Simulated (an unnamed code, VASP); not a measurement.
**Two plane-wave programs on Ti4HO2**

INCAR

```
PREC = Accurate
ENCUT = 520
EDIFF = 1E-6
ISMEAR = 0
SIGMA = 0.1
LREAL = F
LASPH = T
NELM = 200
ALGO = Normal
ISIF = 2
LWAVE = F
LCHARG = F
ISPIN = 2
MAGMOM = 0 0 0 0 0 0 1
LORBIT = 11
LMAXMIX = 4
LDIPOL = T
IDIPOL = 3
DIPOL = 0.5 0.5 0.351
GGA = PE
NBANDS = 44
GGA_COMPAT = F
NELMDL = -8
```

Contents of KPOINTS:

```
regular mesh
0
Gamma
  9 9 1
```

The input POSCAR:

```
Ti4HO2
1.0
    2.9790013127      0.0000000000      0.0000000000
   -1.4895006564      2.5798908147      0.0000000000
    0.0000000000      0.0000000000     24.3283307258
Ti O H
4 2 1
Direct
    0.3333333333      0.6666666667      0.1644173637
    0.6666666667      0.3333333333      0.2695543123
    0.3333333333      0.6666666667      0.3629877671
    0.6666666667      0.3333333333      0.4656435681
    0.0000000000      0.0000000000      0.2169858379
    0.0000000000      0.0000000000      0.4136432573
    0.6666666667      0.3333333333      0.5671712902
```

Input for the unnamed code:

```yaml
crystal:
  lattice:
    - [2.9790013127, 0.0, 0.0]
    - [-1.4895006564, 2.5798908147, 0.0]
    - [0.0, 0.0, 24.3283307258]
  atoms:
    - { symbol: Ti, position: [0.3333333333, 0.6666666667, 0.1644173637] }
    - { symbol: O, position: [0.0, 0.0, 0.2169858379] }
    - { symbol: Ti, position: [0.6666666667, 0.3333333333, 0.2695543123] }
    - { symbol: Ti, position: [0.3333333333, 0.6666666667, 0.3629877671] }
    - { symbol: O, position: [0.0, 0.0, 0.4136432573] }
    - { symbol: Ti, position: [0.6666666667, 0.3333333333, 0.4656435681] }
    - { symbol: H, position: [0.6666666667, 0.3333333333, 0.5671712902], spin: 1.0 }
basis:
  ecutwfc: 420
kpoints:
  mp_grid: { grid: [9, 9, 1] }
hamiltonian:
  xc: pbe
scf:
  occupations: { method: gaussian, width: 0.1 }
output:
  forces: true
  eigenvalues: true
  populations: true
magnetization:
  spin_polarized: true
efield:
  axis: 3
  dipole_correction: true
  ramp_width: 0.04
```

Alike in both runs: task single point; functional PBE; k mesh 9 × 9 × 1; occupations gaussian, width 0.1 eV; collinear spin.

|  | VASP | unnamed code |
| --- | --- | --- |
| version | VASP 6.6.1 | unnamed code |
| potentials or method | VASP PAW PBE potentials, release 64 (Ti_sv, O, H), cutoff 520 eV | scalar-relativistic, plane waves, PAW |
| valence electrons in the cell | 61 | 61 |

The unnamed code gave:

* gap on the k mesh at the Fermi level (eV): none
* rms of the force components (eV/Å): 0.452
* net moment per atom (μB): 0.17
* size of the moment on the site where the two differ most (μB): 0.38

Task: Estimate VASP's values.

Result: gap on the k mesh at the Fermi level (eV): none; rms of the force components (eV/Å): 0.459; net moment per atom (μB): 0.06; size of the moment on the site where the two differ most (μB): 0.01.

The net moments are unlike, so the other rows may belong to different states. Site moments also hang on the region over which each program counts them. A gap of «none» marks a metal or a gap that the smearing closes.

Time and hardware:

|  | unnamed code | VASP |
| --- | --- | --- |
| wall time | 13 s | not given |
| run on | 2 threads | 1 core |
| processor | Intel Xeon 6975P-C (Granite Rapids) | Intel Xeon 8259CL |
| launch command | `dft run input.yaml --threads 2 --pin off --max-ram 6144MiB --backend cpu --events-out ev --progress --plain --runs-dir out` | `mpirun -np 1 vasp_std > vasp.out` |

Each run was timed once on a shared host, so it is rough. A time includes anything else that the run computed. The unnamed code was a development build.
